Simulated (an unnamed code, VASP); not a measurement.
## Mg2C: VASP beside the unnamed code

File POSCAR:

```
Mg2C
1.0
    0.0000000000      2.6960324244      2.7109450228
    2.6960324244      0.0000000000      2.7109450228
    2.6960324244      2.6960324244      0.0000000000
C Mg
1 2
Direct
    0.0000000000      0.0000000000      0.0000000000
    0.2500000000      0.2500000000      0.2500000000
    0.7500000000      0.7500000000      0.7500000000
```

The input INCAR.step1:

```
SYSTEM = Mg2C
  PREC = Accurate
  ENCUT = 520
  ISMEAR = 0
  SIGMA = 0.01
  LREAL = .FALSE.
  LASPH = .TRUE.
  NELM = 60
  NBANDS = 11
  GGA = PE
  ALGO = Normal
  EDIFF = 1E-4
  LWAVE = .TRUE.
  LCHARG = .FALSE.
```

INCAR.step2

```
SYSTEM = Mg2C
  PREC = Accurate
  ENCUT = 520
  EDIFF = 1E-7
  ISMEAR = 0
  SIGMA = 0.01
  LREAL = .FALSE.
  LASPH = .TRUE.
  NELM = 60
  ALGO = Normal
  ISIF = 2
  LWAVE = .FALSE.
  LCHARG = .FALSE.
  METAGGA = R2SCAN
  LMIXTAU = .TRUE.
  NBANDS = 11
  ISTART = 1
```

File KPOINTS:

```
regular mesh
0
G
  8 8 8
  0 0 0
```

Input for the unnamed code:

```yaml
crystal:
  lattice:
    - [0.0, 2.6960324244, 2.7109450228]
    - [2.6960324244, 0.0, 2.7109450228]
    - [2.6960324244, 2.6960324244, 0.0]
  atoms:
    - { symbol: C, position: [0.0, 0.0, 0.0] }
    - { symbol: Mg, position: [0.25, 0.25, 0.25] }
    - { symbol: Mg, position: [0.75, 0.75, 0.75] }
kpoints:
  mp_grid: { grid: [8, 8, 8] }
  band_path:
    path:
      - [0.0, 0.0, 0.0]
      - [0.5, 0.0, 0.5]
      - [0.625, 0.25, 0.625]
      - [0.375, 0.375, 0.75]
      - [0.5, 0.5, 0.5]
      - [0.5, 0.25, 0.75]
      - [0.059896, 0.059896, 0.119792]
      - [0.0, 0.5, 0.5]
    npoints: 1
hamiltonian:
  xc: r2scan
scf:
  occupations: { method: fixed }
  n_extra_bands: 4
output:
  forces: true
  stress: true
  eigenvalues: true
```

Change from the starting cell: epitaxial_xy strain -0.6%.

Alike in both runs: task single point; functional r2SCAN; k mesh 8 × 8 × 8; no spin polarisation.

```csv
,VASP,unnamed code
version,VASP 6.6.1,unnamed code
potentials or method,"VASP PAW PBE potentials, release 64 (C, Mg)","plane waves, PAW"
plane-wave cutoff (eV),520,500
occupations,"gaussian, width 0.01 eV",fixed
valence electrons in the cell,8,24
```

```tsv
	VASP	unnamed code	unnamed code less VASP
gap on the k mesh at the Fermi level (eV)	1.10	1.10	+0.005
pressure (GPa)	0.7	1.1	+0.41
traceless stress, the component that is largest in VASP (GPa)	-1.14	-1.13	+0.005
```

VASP's potentials were made for PBE, not for r2SCAN. VASP's potentials hold 8 valence electrons a cell and the unnamed code's 24, so a difference there can come from the potentials and not from the codes.

How long it took:

|  | VASP | unnamed code |
| --- | --- | --- |
| wall time | not given | 2.9 s |
| run on | 1 core | 4 threads |
| processor | Intel Xeon Platinum 8259CL (Skylake/Cascade Lake) | not recorded |
| launch command | `mpirun -np 1 vasp_std > vasp.out` | `dft run input.yaml --threads 4 --pin off --max-ram 3686MiB --backend cpu --events-out ev --progress --plain --runs-dir out` |

Each run was timed once on a shared host, so it is rough. A run may also have computed things that aren't shown. The unnamed code was a development build.
